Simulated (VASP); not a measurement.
# As in VASP: single point with BLYP

Aim: the single point of As with BLYP.

All numbers are computed with VASP 6.6.1; they aren't measurements. Logs are shortened: lines on timing, memory, paths and dates and some standing lists are left out, and cuts for length are marked.

## Step 1: The cell of the first run

The cell holds a single atom in a box, 1 atom: a = 14.000 Å, b = 14.400 Å, c = 14.800 Å, α = 90.00°, β = 90.00°, γ = 90.00°.

## Step 2: Single point, BLYP, collinear spin

File INCAR:

```
SYSTEM = As
PREC     = Accurate       ! precision mode
ENCUT    = 400            ! plane-wave cutoff, eV
EDIFF    = 1E-6           ! SCF threshold, eV
ISMEAR   = -1             ! smearing method
SIGMA    = 0.01           ! smearing width, eV
LREAL    = .FALSE.        ! projectors in reciprocal space
LASPH    = .TRUE.         ! aspherical terms in the spheres
NELM     = 200            ! most SCF steps
ALGO     = Normal         ! electronic algorithm
ISIF     = 2              ! what is computed and relaxed
LWAVE    = .FALSE.        ! write WAVECAR
LCHARG   = .FALSE.        ! write CHGCAR
ISPIN    = 2              ! spin polarisation
MAGMOM   = 3              ! initial moments
LORBIT   = 11             ! projections on sites
GGA      = B5             ! functional
ALDAX    = 1.0          
AGGAX    = 1.0          
AGGAC    = 1.0          
ALDAC    = 0.0          
NBANDS   = 12             ! bands
ISYM     = 0            
GGA_COMPAT= .FALSE.
```

File KPOINTS:

```
Automatic mesh
0
G
  1 1 1
  0 0 0
```

File POSCAR:

```
As
1.0
   14.0000000000      0.0000000000      0.0000000000
    0.0000000000     14.4000000000      0.0000000000
    0.0000000000      0.0000000000     14.8000000000
As
1
Direct
    0.5000000000      0.5000000000      0.5000000000
```

Potentials or basis: VASP PAW PBE potentials, release 64 (As).

Launch:

```bash
$ cat potpaw_PBE.64/As/POTCAR > POTCAR
$ mpirun -np 1 vasp_gam > vasp.out
```

OUTCAR:

```text
SYSTEM = As
   PREC = Accurate
   ENCUT = 400
   EDIFF = 1E-6
   ISMEAR = -1
   LREAL = .FALSE.
   LASPH = .TRUE.
   NELM = 200
   ISIF = 2
   ISPIN = 2
   LORBIT = 11
   GGA = B5
   ISYM = 0

 ion  position               nearest neighbor table
   1  0.500  0.500  0.500-

IMPORTANT INFORMATION: All symmetrisations will be switched off!
NOSYMM: (Re-)initialisation of all symmetry stuff for point group C_1.

----------------------------------------------------------------------------------------

                                     Primitive cell

  volume of cell :    2983.6800

  direct lattice vectors                    reciprocal lattice vectors
    14.000000000  0.000000000  0.000000000     0.071428571  0.000000000  0.000000000
     0.000000000 14.400000000  0.000000000     0.000000000  0.069444444  0.000000000
     0.000000000  0.000000000 14.800000000     0.000000000  0.000000000  0.067567568

  length of vectors
    14.000000000 14.400000000 14.800000000     0.071428571  0.069444444  0.067567568

  position of ions in fractional coordinates (direct lattice)
     0.500000000  0.500000000  0.500000000

  ion indices of the primitive-cell ions
   primitive index   ion index
                 1           1

----------------------------------------------------------------------------------------

 KPOINTS: Automatic mesh

Automatic generation of k-mesh.
 Grid dimensions read from file:
 generate k-points for:    1    1    1

 Generating k-lattice:

  Cartesian coordinates                     Fractional coordinates (reciprocal lattice)
     0.071428571  0.000000000  0.000000000     1.000000000  0.000000000  0.000000000
     0.000000000  0.069444444  0.000000000     0.000000000  1.000000000  0.000000000
     0.000000000  0.000000000  0.067567568     0.000000000  0.000000000  1.000000000

  Length of vectors
     0.071428571  0.069444444  0.067567568

  Shift w.r.t. Gamma in fractional coordinates (k-lattice)
     0.000000000  0.000000000  0.000000000

 Subroutine IBZKPT returns following result:
 ===========================================

 Found      1 irreducible k-points:

 Following reciprocal coordinates:
            Coordinates               Weight
  0.000000  0.000000  0.000000      1.000000
   k-points           NKPTS =      1   k-points in BZ     NKDIM =      1   number of bands    NBANDS=     12
   number of dos      NEDOS =    301   number of ions     NIONS =      1
   total plane-waves  NPLWV = 903168
   dimension x,y,z NGX =    96 NGY =   96 NGZ =   98
   dimension x,y,z NGXF=   192 NGYF=  192 NGZF=  196
   ions per type =               1
   NGX,Y,Z   is equivalent  to a cutoff of  11.40, 11.08, 11.01 a.u.
   NGXF,Y,Z  is equivalent  to a cutoff of  22.80, 22.17, 22.02 a.u.
 SYSTEM =  As
   PREC   = accura    normal or accurate (medium, high low for compatibility)
   ISTART =      0    job   : 0-new  1-cont  2-samecut
   ICHARG =      2    charge: 1-file 2-atom 10-const
   ISPIN  =      2    spin polarized calculation?
   LNONCOLLINEAR =      F non collinear calculations
   LSORBIT =      F    spin-orbit coupling
   LASPH  =      T    aspherical Exc in radial PAW
   ENCUT  =  400.0 eV  29.40 Ry    5.42 a.u.  22.83 23.48 24.14*2*pi/ulx,y,z
   NELM   =    200;   NELMIN=  2; NELMDL= -5     # of ELM steps
   EDIFF  = 0.1E-05   stopping-criterion for ELM
   LREAL  =      F    real-space projection
   EDIFFG = 0.1E-04   stopping-criterion for IOM
   NSW    =      0    number of steps for IOM
   IBRION =     -1    ionic relax: 0-MD 1-quasi-New 2-CG
   NFREE  =      0    steps in history (QN), initial steepest desc. (CG)
   ISIF   =      2    stress and relaxation
   ISYM   =      0    0-nonsym 1-usesym 2-fastsym
   POTIM  = 0.5000    time-step for ionic-motion
   TEBEG  =    0.0;   TEEND  =   0.0 temperature during run
   PSTRESS=    0.0 pullay stress
   NELECT =       5.0000    total number of electrons
   NUPDOWN=      -1.0000    fix difference up-down
   EMIN   =  10.00;   EMAX   =-10.00  energy-range for DOS
   EFERMI =   0.00;   METHOD = LEGACY
   ISMEAR =    -1;   SIGMA  =   0.01  broadening in eV -4-tet -1-fermi 0-gaus
   EFERMI_NEDOS =   21; number of points for ismear=-14 and -15
   IALGO  =     38    algorithm
   IMIX   =      4    mixing-type and parameters
     AMIX     =   0.40;   BMIX     =  1.00
     AMIX_MAG =   1.60;   BMIX_MAG =  1.00
  volume/ion in A,a.u.               =    2983.68     20134.87
  Fermi-wavevector in a.u.,A,eV,Ry     =   0.194453  0.367462  0.514462  0.037812
  Thomas-Fermi vector in A             =   0.940288
   LORBIT       =     11    0 simple, 1 ext, 2 COOP (PROOUT), +10 PAW based schemes
   GGA     = B5    functional components
   LHFCALC =     F    Hartree Fock is set to
   AEXX    =    0.0000 exact exchange contribution
   IVDW    =     0    specifies the selected vdW correction
   LEPSILON=     F    determine dielectric tensor
   LRPA    =     F    only Hartree local field effects (RPA)
 spin polarized calculation
  energy-cutoff  :      400.00
  volume of cell :     2983.68
 maximum number of plane-waves:     27122
 NGX is ok and might be reduce to    90

 number of electron       4.9999999 magnetization       3.0000000

 Free energy of the ion-electron system (eV)
  ---------------------------------------------------
  ext. energy  EPLUGINS =         0.00000000
  ---------------------------------------------------
  free energy    TOTEN  =        -1.35373440 eV

  energy without entropy =       -1.35373440  energy(sigma->0) =       -1.35373440

 E-fermi :  -5.2336     XC(G=0):  -0.2375

 val. band max:       -5.5214367235   @ k =   0.0000   0.0000   0.0000
 cond. band min:      -3.7773280693   @ k =   0.0000   0.0000   0.0000
 fundamental gap:      1.7441086542
 Fermi energy:        -5.2335779047

 spin component 1

 k-point     1 :       0.0000    0.0000    0.0000
  band No.  band energies     occupation
      1     -14.8381      1.00000
      2      -5.5216      1.00000
      3      -5.5214      1.00000
      4      -5.5214      1.00000
      5      -0.3880      0.00000
      6       0.3597      0.00000
      7       0.5506      0.00000
      8       0.5797      0.00000
      9       0.6173      0.00000
     10       0.6528      0.00000
     11       0.6895      0.00000
     12       1.1473      0.00000
 Fermi energy:        -5.2335779047

 spin component 2

 k-point     1 :       0.0000    0.0000    0.0000
  band No.  band energies     occupation
      1     -13.0042      1.00000
      2      -3.7773      0.00000
      3      -3.7772      0.00000
      4      -3.7751      0.00000
      5      -0.0189      0.00000
      6       0.6020      0.00000
      7       0.7423      0.00000
      8       0.7450      0.00000
      9       0.7814      0.00000
     10       0.7928      0.00000
     11       0.8226      0.00000
     12       1.3917      0.00000

------------------------ aborting loop because EDIFF is reached ----------------------------------------

  FORCE on cell =-STRESS in cart. coord.  units (eV):
  Direction    XX          YY          ZZ          XY          YZ          ZX
  --------------------------------------------------------------------------------------
  -------------------------------------------------------------------------------------
  Total       -0.0043639     -0.0043053     -0.0038236      0.0001066      0.0000640     -0.0000221
  in kB       -0.0023433     -0.0023119     -0.0020532      0.0000572      0.0000343     -0.0000118
  external PRESSURE =      -0.0022361 kB  Pullay stress =       0.0000000 kB

 VOLUME and BASIS-vectors are now :
 -----------------------------------------------------------------------------
  energy-cutoff  :      400.00
  volume of cell :     2983.68
      direct lattice vectors                 reciprocal lattice vectors
    14.000000000  0.000000000  0.000000000     0.071428571  0.000000000  0.000000000
     0.000000000 14.400000000  0.000000000     0.000000000  0.069444444  0.000000000
     0.000000000  0.000000000 14.800000000     0.000000000  0.000000000  0.067567568

 POSITION                                       TOTAL-FORCE (eV/Angst)
 -----------------------------------------------------------------------------------
      7.00000      7.20000      7.40000        -0.000028      0.000020      0.000043
 -----------------------------------------------------------------------------------
    total drift:                               -0.000028      0.000020      0.000043

  FREE ENERGIE OF THE ION-ELECTRON SYSTEM (eV)
  ---------------------------------------------------
  free  energy   TOTEN  =        -1.3537343988 eV

  energy  without entropy=       -1.3537343988  energy(sigma->0) =       -1.35373440

 total charge

# of ion       s       p       d       tot
------------------------------------------
    1        1.329   1.245   0.000   2.574

 magnetization (x)

# of ion       s       p       d       tot
------------------------------------------
    1        0.014   1.245  -0.000   1.259
```

Wall time 11 min (1 thread of Intel Xeon 8481C, shared host); peak memory 1.9 GiB.

Results:

| Property | Result |
| --- | --- |
| Free energy | -1.3537 eV |
| Pressure | 0.0 GPa |
| Band gap on the k mesh | 1.74 eV |
| Net moment | 3.00 μB per cell |
| Site moments | As +1.26 μB |
| Valence electrons inside the program's atomic spheres | As 2.57 |

Levels at points of the mesh, in eV from the valence-band top:
Spin up:
| k point | band 2 | band 3 | band 4 | band 5 | band 6 | band 7 |
| --- | --- | --- | --- | --- | --- | --- |
| (0.00, 0.00, 0.00) | 0.00 | 0.00 | 0.00 | 5.13 | 5.88 | 6.07 |
Spin down:
```csv
k point,band 1,band 2,band 3,band 4,band 5
"(0.00, 0.00, 0.00)",-7.48,1.74,1.74,1.75,5.50
```

Caveat: the PAW data sets were made with another functional, which shifts forces and pressure a little.
